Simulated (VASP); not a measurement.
# Al (C2/m) in VASP: further runs

The runs below take Al through single point, with PBE.

Program: VASP 6.6.1. These are calculated values, not measurements. Logs are shortened: lines on timing, memory, paths and dates and some standing lists are left out, and cuts for length are marked.

### 1 The cell of the first run

Symmetry: C2/m, No. 12, monoclinic system. Conventional cell: a = 4.575 Å, b = 3.235 Å, c = 9.252 Å, α = 90.00°, β = 98.53°, γ = 90.00°. Al (site symmetry m) has 13 Al at 2.46 to 3.23 Å within 3.3 Å. Within 3.7 Å of Al (site symmetry m) lie 14 Al at 2.80 to 3.23 Å.

### 2 Single point, PBE (the part above a cut slid along it)

The input, INCAR:

```
SYSTEM = Al
PREC = Accurate
ENCUT = 520
EDIFF = 1E-7
ISMEAR = 0
SIGMA = 0.15
LREAL = .False.
LASPH = .True.
NELM = 100
ALGO = Fast
ISIF = 2
LWAVE = .False.
LCHARG = .False.
GGA = PE
NBANDS = 14
ISYM = 0
```

The input, KPOINTS:

```
Automatic mesh
0
Gamma
  16 16 5
  0 0 0
```

The input, POSCAR:

```
Al
1.0
   -1.6174623135      1.6174623135     -1.6174623135
   -1.6174623135     -1.6174623135      1.6174623135
   -1.6174623135      5.8228643288      7.1168341796
Al
4
Direct
   -0.2625000000     -0.6125000000      0.8750000000
    0.4625000000      0.4125000000      0.1250000000
   -0.1125000000     -0.2625000000      0.3750000000
    0.3125000000      0.0625000000      0.6250000000
```

Potentials or basis: VASP PAW PBE potentials, release 64 (Al).

Command:

```bash
> cat potpaw_PBE.64/Al/POTCAR > POTCAR
> mpirun -np 1 vasp_std > vasp.out
```

OUTCAR:

```text
SYSTEM = Al
   PREC = Accurate
   ENCUT = 520
   EDIFF = 1E-7
   ISMEAR = 0
   LREAL = .False.
   LASPH = .True.
   NELM = 100
   ISIF = 2
   GGA = PE
   ISYM = 0

 ion  position               nearest neighbor table
   1  0.737  0.388  0.875-   2 2.46   4 2.80   4 2.80   2 3.12   2 3.12   4 3.23   4 3.23
   2  0.462  0.413  0.125-   1 2.46   3 2.80   3 2.80   1 3.12   1 3.12   3 3.23   3 3.23
   3  0.888  0.737  0.375-   2 2.80   4 2.80   4 2.80   2 2.80   2 3.23   4 3.23   4 3.23   2 3.23

   4  0.312  0.062  0.625-   3 2.80   1 2.80   3 2.80   1 2.80   1 3.23   3 3.23   1 3.23   3 3.23

IMPORTANT INFORMATION: All symmetrisations will be switched off!
NOSYMM: (Re-)initialisation of all symmetry stuff for point group C_1.

----------------------------------------------------------------------------------------

                                     Primitive cell

  volume of cell :      67.7053

  direct lattice vectors                    reciprocal lattice vectors
    -1.617462313  1.617462313 -1.617462313    -0.309126213  0.131378641 -0.177747573
    -1.617462313 -1.617462313  1.617462313    -0.309126213 -0.208660194  0.100466019
    -1.617462313  5.822864329  7.116834180     0.000000000  0.077281553  0.077281553

  length of vectors
     2.801526906  2.801526906  9.336555150     0.380017845  0.386253172  0.109292621

  position of ions in fractional coordinates (direct lattice)
     0.737500000  0.387500000  0.875000000
     0.462500000  0.412500000  0.125000000
     0.887500000  0.737500000  0.375000000
     0.312500000  0.062500000  0.625000000

  ion indices of the primitive-cell ions
   primitive index   ion index
                 1           1
                 2           2
                 3           3
                 4           4

----------------------------------------------------------------------------------------

 KPOINTS: Automatic mesh

Automatic generation of k-mesh.
 Grid dimensions read from file:
 generate k-points for:   16   16    5

 Generating k-lattice:

  Cartesian coordinates                     Fractional coordinates (reciprocal lattice)
    -0.019320388  0.008211165 -0.011109223     0.062500000 -0.000000000  0.000000000
    -0.019320388 -0.013041262  0.006279126    -0.000000000  0.062500000  0.000000000
     0.000000000  0.015456311  0.015456311     0.000000000  0.000000000  0.200000000

  Length of vectors
     0.023751115  0.024140823  0.021858524

  Shift w.r.t. Gamma in fractional coordinates (k-lattice)
     0.000000000  0.000000000  0.000000000

 -----------------------------------------------------------------------------
|                                                                             |
|           W    W    AA    RRRRR   N    N  II  N    N   GGGG   !!!           |
|           W    W   A  A   R    R  NN   N  II  NN   N  G    G  !!!           |
|           W    W  A    A  R    R  N N  N  II  N N  N  G       !!!           |
|           W WW W  AAAAAA  RRRRR   N  N N  II  N  N N  G  GGG   !            |
|           WW  WW  A    A  R   R   N   NN  II  N   NN  G    G                |
|           W    W  A    A  R    R  N    N  II  N    N   GGGG   !!!           |
|                                                                             |
|     Your reciprocal lattice and k-lattice belong to different lattice       |
|     classes:                                                                |
|                                                                             |
|        The reciprocal lattice is base-centered monoclinic,                  |
|        whereas your k-lattice is triclinic.                                 |
|                                                                             |
|     Results are often still useful ...                                      |
|                                                                             |
 -----------------------------------------------------------------------------

 WARNING: IBZKPT: internal override: KBLOWUP is changed to .FALSE.
      ... skipping the blow-up phase ...

 Subroutine IBZKPT returns following result:
 ===========================================

 Found    642 irreducible k-points:

 Following reciprocal coordinates:
            Coordinates               Weight
  0.000000  0.000000  0.000000      1.000000
  0.062500  0.000000  0.000000      2.000000
  0.125000  0.000000  0.000000      2.000000
  0.187500  0.000000  0.000000      2.000000
  0.250000  0.000000  0.000000      2.000000
  0.312500  0.000000  0.000000      2.000000
[... 16 lines left out ...]
 -0.187500  0.062500  0.000000      2.000000
 -0.125000  0.062500  0.000000      2.000000
 [... further k-points ...]
   k-points           NKPTS =    642   k-points in BZ     NKDIM =    642   number of bands    NBANDS=     14
   number of dos      NEDOS =    301   number of ions     NIONS =      4
   total plane-waves  NPLWV =  40320
   dimension x,y,z NGX =    24 NGY =   24 NGZ =   70
   dimension x,y,z NGXF=    48 NGYF=   48 NGZF=  140
   ions per type =               4
   NGX,Y,Z   is equivalent  to a cutoff of  14.24, 14.24, 12.46 a.u.
   NGXF,Y,Z  is equivalent  to a cutoff of  28.48, 28.48, 24.93 a.u.
 SYSTEM =  Al
   PREC   = accura    normal or accurate (medium, high low for compatibility)
   ISTART =      0    job   : 0-new  1-cont  2-samecut
   ICHARG =      2    charge: 1-file 2-atom 10-const
   ISPIN  =      1    spin polarized calculation?
   LNONCOLLINEAR =      F non collinear calculations
   LSORBIT =      F    spin-orbit coupling
   LASPH  =      T    aspherical Exc in radial PAW
   ENCUT  =  520.0 eV  38.22 Ry    6.18 a.u.   5.21  5.21 17.36*2*pi/ulx,y,z
   NELM   =    100;   NELMIN=  2; NELMDL= -5     # of ELM steps
   EDIFF  = 0.1E-06   stopping-criterion for ELM
   LREAL  =      F    real-space projection
   EDIFFG = 0.1E-05   stopping-criterion for IOM
   NSW    =      0    number of steps for IOM
   IBRION =     -1    ionic relax: 0-MD 1-quasi-New 2-CG
   NFREE  =      0    steps in history (QN), initial steepest desc. (CG)
   ISIF   =      2    stress and relaxation
   ISYM   =      0    0-nonsym 1-usesym 2-fastsym
   POTIM  = 0.5000    time-step for ionic-motion
   TEBEG  =    0.0;   TEEND  =   0.0 temperature during run
   PSTRESS=    0.0 pullay stress
   NELECT =      12.0000    total number of electrons
   NUPDOWN=      -1.0000    fix difference up-down
   EMIN   =  10.00;   EMAX   =-10.00  energy-range for DOS
   EFERMI =   0.00;   METHOD = LEGACY
   ISMEAR =     0;   SIGMA  =   0.15  broadening in eV -4-tet -1-fermi 0-gaus
   EFERMI_NEDOS =   21; number of points for ismear=-14 and -15
   IALGO  =     68    algorithm
   IMIX   =      4    mixing-type and parameters
     AMIX     =   0.40;   BMIX     =  1.00
     AMIX_MAG =   1.60;   BMIX_MAG =  1.00
  volume/ion in A,a.u.               =      16.93       114.22
  Fermi-wavevector in a.u.,A,eV,Ry     =   0.919590  1.737774 11.505718  0.845646
  Thomas-Fermi vector in A             =   2.044801
   LORBIT       =      0    0 simple, 1 ext, 2 COOP (PROOUT), +10 PAW based schemes
   GGA     = PE    functional components
   LHFCALC =     F    Hartree Fock is set to
   AEXX    =    0.0000 exact exchange contribution
   IVDW    =     0    specifies the selected vdW correction
   LEPSILON=     F    determine dielectric tensor
   LRPA    =     F    only Hartree local field effects (RPA)
 non-spin polarized calculation
 RMM-DIIS sequential band-by-band and
 Gauss-broadening in eV      SIGMA  =   0.15
  energy-cutoff  :      520.00
  volume of cell :       67.71
 maximum number of plane-waves:      1843
 NGX is ok and might be reduce to    24

 number of electron      12.0000000 magnetization

 Free energy of the ion-electron system (eV)
  ---------------------------------------------------
  ext. energy  EPLUGINS =         0.00000000
  ---------------------------------------------------
  free energy    TOTEN  =       -14.46230410 eV

  energy without entropy =      -14.44260934  energy(sigma->0) =      -14.45245672

 E-fermi :   7.6851     XC(G=0): -10.0982

 val. band max:        7.6840540458   @ k =   0.5000  -0.3750   0.4000
 cond. band min:       7.6874211560   @ k =  -0.0625  -0.2500   0.2000
 fundamental gap:      0.0033671102
 Fermi energy:         7.6850982684

 k-point     1 :       0.0000    0.0000    0.0000
  band No.  band energies     occupation
      1      -3.2323      2.00000
      2      -1.4796      2.00000
      3      -1.4690      2.00000
      4       3.4625      2.00000
      5       3.9042      2.00000
      6      11.7801      0.00000
      7      11.9702      0.00000
      8      15.9034      0.00000
      9      15.9916      0.00000
     10      16.5576      0.00000
     11      16.6281      0.00000
     12      17.6972      0.00000
     13      18.0668      0.00000
     14      18.1727      0.00000

 k-point     2 :       0.0625    0.0000    0.0000
  band No.  band energies     occupation
      1      -3.1489      2.00000
      2      -1.4574      2.00000
      3      -1.3264      2.00000
      4       3.5064      2.00000
      5       4.0187      2.00000
      6      11.7382      0.00000
      7      12.1317      0.00000
      8      14.4104      0.00000
      9      15.0869      0.00000
     10      15.9907      0.00000
     11      16.5450      0.00000
     12      16.7785      0.00000
     13      18.1993      0.00000
     14      18.4279      0.00000

 k-point     3 :       0.1250    0.0000    0.0000
  band No.  band energies     occupation
      1      -2.8990      2.00000
      2      -1.2755      2.00000
      3      -1.0147      2.00000
      4       3.6599      2.00000
      5       4.3398      2.00000
      6      11.6870      0.00000
      7      12.3008      0.00000
      8      12.5404      0.00000
      9      13.2587      0.00000
     10      14.7419      0.00000
     11      15.6428      0.00000
     12      16.0908      0.00000
     13      16.9264      0.00000
     14      17.9228      0.00000

 k-point     4 :       0.1875    0.0000    0.0000
  band No.  band energies     occupation
      1      -2.4834      2.00000
      2      -0.9297      2.00000
      3      -0.5399      2.00000
      4       3.9495      2.00000
      5       4.8359      2.00000
      6      10.2775      0.00000
      7      11.0401      0.00000
      8      12.0926      0.00000
      9      12.5972      0.00000
     10      13.2574      0.00000
     11      15.0054      0.00000
     12      15.3232      0.00000
     13      15.8105      0.00000
     14      17.2509      0.00000

 k-point     5 :       0.2500    0.0000    0.0000
  band No.  band energies     occupation
      1      -1.9036      2.00000
      2      -0.4210      2.00000
      3       0.0960      2.00000
      4       4.3860      2.00000
      5       5.4805      2.00000
      6       8.4118      0.00000
      7       9.2487      0.00000
      8      10.7427      0.00000
      9      12.3644      0.00000
     10      13.3543      0.00000
     11      13.7622      0.00000
[... 276 lines left out ...]
 k-point    22 :      -0.2500    0.0625    0.0000
  band No.  band energies     occupation
      1      -2.0484      2.00000
      2      -0.4123      2.00000
      3      -0.1980      2.00000
      4       4.4840      2.00000
      5       5.1199      2.00000
      6       9.1113      0.00000
      7       9.8077      0.00000
      8      11.5764      0.00000
      9      12.6386      0.00000
     10      13.2003      0.00000
     11      13.8260      0.00000
     12      16.4089      0.00000
     13      16.9760      0.00000
     14      17.2152      0.00000

 k-point    23 :      -0.1875    0.0625    0.0000
  band No.  band energies     occupation
      1      -2.5709      2.00000
      2      -0.8640      2.00000
      3      -0.7781      2.00000
      4       4.0600      2.00000
      5       4.5616      2.00000
      6      10.9903      0.00000
      7      11.5747      0.00000
      8      12.4209      0.00000
      9      12.6672      0.00000
     10      13.6181      0.00000
     11      15.5216      0.00000
     12      17.2073      0.00000
     13      17.4777      0.00000
     14      17.6910      0.00000

 k-point    24 :      -0.1250    0.0625    0.0000
  band No.  band energies     occupation
      1      -2.9288      2.00000
      2      -1.1973      2.00000
      3      -1.1517      2.00000
      4       3.7379      2.00000
      5       4.2056      2.00000
      6      11.9196      0.00000
      7      12.2352      0.00000
      8      13.0820      0.00000
      9      13.6991      0.00000
     10      15.5434      0.00000
     11      16.8602      0.00000
     12      17.2084      0.00000
     13      17.4292      0.00000
     14      17.9264      0.00000

 [... further k-points ...]

------------------------ aborting loop because EDIFF is reached ----------------------------------------

  FORCE on cell =-STRESS in cart. coord.  units (eV):
  Direction    XX          YY          ZZ          XY          YZ          ZX
  --------------------------------------------------------------------------------------
  -------------------------------------------------------------------------------------
  Total       -0.3665926     -0.1010698      2.6165981      0.0637848      0.4945738      0.0414697
  in kB       -8.6750464     -2.3917145     61.9191683      1.5094032     11.7035931      0.9813377
  external PRESSURE =      16.9508025 kB  Pullay stress =       0.0000000 kB

 VOLUME and BASIS-vectors are now :
 -----------------------------------------------------------------------------
  energy-cutoff  :      520.00
  volume of cell :       67.71
      direct lattice vectors                 reciprocal lattice vectors
    -1.617462313  1.617462313 -1.617462313    -0.309126213  0.131378641 -0.177747573
    -1.617462313 -1.617462313  1.617462313    -0.309126213 -0.208660194  0.100466019
    -1.617462313  5.822864329  7.116834180     0.000000000  0.077281553  0.077281553

 POSITION                                       TOTAL-FORCE (eV/Angst)
 -----------------------------------------------------------------------------------
     -3.23492      5.66112      5.66112        -0.000377     -0.234773     -1.058163
     -1.61746      0.80873      0.80873         0.000377      0.234774      1.058162
     -3.23492      2.42619      2.42619         0.000390     -0.024850     -0.044927
     -1.61746      4.04366      4.04366        -0.000389      0.024849      0.044928
 -----------------------------------------------------------------------------------
    total drift:                               -0.000001      0.000001     -0.000000

  FREE ENERGIE OF THE ION-ELECTRON SYSTEM (eV)
  ---------------------------------------------------
  free  energy   TOTEN  =       -14.4623041025 eV

  energy  without entropy=      -14.4426093414  energy(sigma->0) =      -14.45245672
```

Run time: 3.6 min. Hardware: 1 thread of Intel Xeon 6975P-C (Granite Rapids), shared host; peak memory 0.53 GiB.

What came out:

| Quantity | Value |
| --- | --- |
| Free energy | -14.4623 eV |
| Pressure | 1.7 GPa |
| Largest force | 1.084 eV/Å |
| Band gap on the k mesh | zero (bands 6 and 7 overlap by 6.45 eV) |

Forces in eV/Å, atoms in the order of the input:
```
Al   0.000 -0.235 -1.058
Al   0.000  0.235  1.058
Al   0.000 -0.025 -0.045
Al   0.000  0.025  0.045
```

Levels at points of the mesh, in eV from the Fermi level:
```
           k point  band 4  band 5  band 6  band 7  band 8  band 9
(0.00, 0.00, 0.00)   -4.22   -3.78    4.10    4.29    8.22    8.31
(0.50, 0.00, 0.00)   -4.47   -3.76   -3.12   -0.17    0.23    1.92
(0.00, 0.50, 0.00)   -4.90   -2.84   -2.40   -1.29   -0.86    3.35
(0.50, 0.50, 0.00)   -2.81   -1.72   -1.44    0.65    2.07    2.23
```

Caveat: the cell differs from its parent crystal (the part above a cut slid along it); the stress differs along the axes, from -1 to 6 GPa; forces of over 1 eV/Å act on the atoms, so gaps and moduli don't describe the material at rest.

### 3 Single point, PBE (the part above a cut slid along it)

The input, INCAR:

```
SYSTEM = Al
PREC     = Accurate       ! precision mode
ENCUT    = 520            ! plane-wave cutoff, eV
EDIFF    = 1E-7           ! SCF threshold, eV
ISMEAR   = 0              ! smearing method
SIGMA    = 0.15           ! smearing width, eV
LREAL    = .False.        ! projectors in reciprocal space
LASPH    = .True.         ! aspherical terms in the spheres
NELM     = 60             ! most SCF steps
ALGO     = Fast           ! electronic algorithm
ISIF     = 2              ! what is computed and relaxed
LWAVE    = .False.        ! write WAVECAR
LCHARG   = .False.        ! write CHGCAR
GGA      = PE             ! functional
ISYM     = 0            
NBANDS   = 14             ! bands
```

The input, KPOINTS:

```
regular mesh
0
Gamma
  16 16 5
  0 0 0
```

The input, POSCAR:

```
Al
1.0
   -1.6174623135      1.6174623135     -1.6174623135
   -1.6174623135     -1.6174623135      1.6174623135
   -1.6174623135      5.1758794034      7.7638191050
Al
4
Direct
   -0.0875000000     -0.7875000000      0.8750000000
    0.4875000000      0.3875000000      0.1250000000
   -0.0375000000     -0.3375000000      0.3750000000
    0.4375000000     -0.0625000000      0.6250000000
```

Potentials or basis: VASP PAW PBE potentials, release 64 (Al).

Command:

```bash
> cat potpaw_PBE.64/Al/POTCAR > POTCAR
> mpirun -np 1 vasp_std > vasp.out
```

Wall time 3.8 min (1 thread of Intel Xeon 6975P-C (Granite Rapids), shared host); peak memory 0.53 GiB.

It converged, with:

```yaml
Free_energy: -14.6342 eV
Pressure: -0.1 GPa
Largest_force: 0.088 eV/Å
Band_gap_on_the_k_mesh: zero (bands 6 and 7 overlap by 6.25 eV)
```

Forces in eV/Å, atoms in the order of the input:
```
Al  -0.001 -0.039  0.078
Al   0.001  0.039 -0.078
Al   0.000  0.012 -0.020
Al   0.000 -0.012  0.020
```

Stress tensor (GPa, compression positive):
```
-0.25  0.08  0.10
 0.08  0.46 -0.36
 0.10 -0.36 -0.40
```

Levels at points of the mesh, in eV from the Fermi level:
| k point | band 4 | band 5 | band 6 | band 7 | band 8 | band 9 |
| --- | --- | --- | --- | --- | --- | --- |
| (0.00, 0.00, 0.00) | -4.22 | -3.82 | 4.24 | 4.24 | 8.01 | 8.23 |
| (0.50, 0.00, 0.00) | -4.12 | -4.02 | -3.59 | 0.49 | 0.65 | 1.42 |
| (0.00, 0.50, 0.00) | -5.18 | -2.24 | -2.09 | -1.71 | -1.56 | 4.17 |
| (0.50, 0.50, 0.00) | -3.27 | -0.95 | -0.71 | 0.05 | 0.46 | 2.22 |

Caveat: the cell differs from its parent crystal (the part above a cut slid along it).
